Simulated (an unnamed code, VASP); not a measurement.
**Na: VASP beside the unnamed code**

```
Na
1.0
     3.33871    0.00000    0.00000
    -1.66936    2.89141    0.00000
     0.00000    0.00000   20.77969
Na
8
Direct
  0.33333 0.66667 0.75000
  0.66667 0.33333 0.87500
  0.00000 0.00000 0.00000
  0.33333 0.66667 0.12500
  0.66667 0.33333 0.25000
  0.33333 0.66667 0.37500
  0.00000 0.00000 0.50000
  0.66667 0.33333 0.62500
```

Alike in both runs: task relaxation of cell and atoms; functional PBE; k mesh 6 × 6 × 1; occupations gaussian, width 0.1 eV; no spin polarisation.

|  | VASP | unnamed code |
| --- | --- | --- |
| version | VASP 6.6.1 | unnamed code |
| potentials or method | VASP PAW PBE potentials, release 64 (Na_pv) | scalar-relativistic, plane waves, PAW |
| plane-wave cutoff (eV) | 600 | 420 |
| valence electrons in the cell | 56 | 72 |

The unnamed code gave:

```
gap on the k mesh at the Fermi level, each at its own relaxed structure (eV)  : none
relaxed volume (Å³/atom)                                                      : 36.25
relaxed length of the cell vector where the two differ most in proportion (Å) : 23.674
```

Q: Which values does VASP return?

A: gap on the k mesh at the Fermi level, each at its own relaxed structure (eV): none; relaxed volume (Å³/atom): 36.23; relaxed length of the cell vector where the two differ most in proportion (Å): 23.666.

A gap of «none» marks a metal or a gap that the smearing closes. VASP's potentials hold 56 valence electrons a cell and the unnamed code's 72, so a difference there can come from the potentials and not from the codes.

The k mesh is coarse, so the values compare programs but aren't converged. Noted on VASP's run: the volume moved by over 15 %.

Run times:

- unnamed code: 26 s of wall time on 1 thread of an Arm Neoverse V2, started by `dft run input.yaml --threads 1 --pin off --max-ram 2560MiB --backend cpu --events-out ev --progress --plain --runs-dir out`.

Each run was timed once on a host shared with other jobs, which can slow it. The unnamed code's time covers its whole relaxation, of 7 steps. The unnamed code was a development build. These times show the scale of the cost.
